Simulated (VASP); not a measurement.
Hf: relaxation of cell and atoms with PBEsol

Hf:

```
Hf
1.0
     3.19670    0.00000    0.00000
    -1.59835    2.76842    0.00000
     0.00000    0.00000    5.05780
Hf
2
Cartesian
  0.0000 1.8456 1.2645
  1.5984 0.9228 3.7934
```

```yaml
Program: VASP 6.6.1
Task: relaxation of cell and atoms
Functional: PBEsol
Potentials_or_basis: VASP PAW PBE potentials, release 64 (Hf_pv)
Cutoff: 500 eV
k_mesh: 6 × 6 × 4
Occupations: fermi-dirac, width 0.05 eV
Spin: no spin polarisation
Dipole_correction: no
Further_INCAR_settings: ALGO = Normal; EDIFF = 1e-07; IBRION = 2; EDIFFG = -0.03; NSW = 80; ISIF = 3
```

The relaxed volume is 21.53 Å³/atom and the relaxed cell is a = 3.150 Å, b = 3.150 Å, c = 5.009 Å, α = 90.00°, β = 90.00°, γ = 120.00°. The space group after relaxing (to 0.1 Å) is P6_3/mmc (No. 194), the energy gained by relaxing is 10.9 meV/atom and the ionic steps are 5. The pressure after relaxing is 0.1 GPa and the band gap on the k mesh is zero (bands 10 and 11 overlap by 1.33 eV).

Stress tensor (GPa, compression positive):
```
-0.01  0.00  0.00
 0.00 -0.01  0.00
 0.00  0.00  0.21
```

Step by step:
```tsv
step	energy change (eV)	largest force (eV/Å)	pressure (GPa)	volume (Å³)
1	0.0000	0.0000	-3.97	44.76
2	0.0060	0.0000	5.06	41.26
3	-0.0216	0.0000	-0.02	43.08
4	-0.0216	0.0000	0.07	43.05
5	-0.0218	0.0000	0.06	43.05
```

Final structure:
```
Hf
1.0
     3.15037    0.00000    0.00000
    -1.57518    2.72830    0.00000
     0.00000    0.00000    5.00883
Hf
2
Direct
  0.33333 0.66667 0.25000
  0.66667 0.33333 0.75000
```

Levels at points of the mesh, in eV from the Fermi level:
| k point | band 8 | band 9 | band 10 | band 11 | band 12 | band 13 |
| --- | --- | --- | --- | --- | --- | --- |
| (0.00, 0.00, 0.00) | -3.91 | 0.71 | 1.12 | 1.12 | 1.36 | 1.97 |
| (0.50, 0.00, 0.00) | -2.96 | -2.42 | -0.76 | 0.74 | 0.83 | 1.65 |
| (0.00, 0.00, 0.50) | -5.55 | 0.05 | 0.05 | 1.02 | 1.02 | 1.02 |
| (0.50, 0.00, 0.50) | -3.60 | -1.14 | -1.14 | 1.27 | 1.27 | 2.68 |

Wall time 38 s on 1 thread of Intel Xeon 8481C (shared host), peak memory 0.17 GiB.

Caveat: the k points lie up to 0.38 Å⁻¹ apart in the final cell, too coarse for converged energies and pressures of a metal; the PAW data sets were made with another functional, which shifts forces and pressure a little; spin-orbit coupling is left out, which moves the levels of the heavy elements.
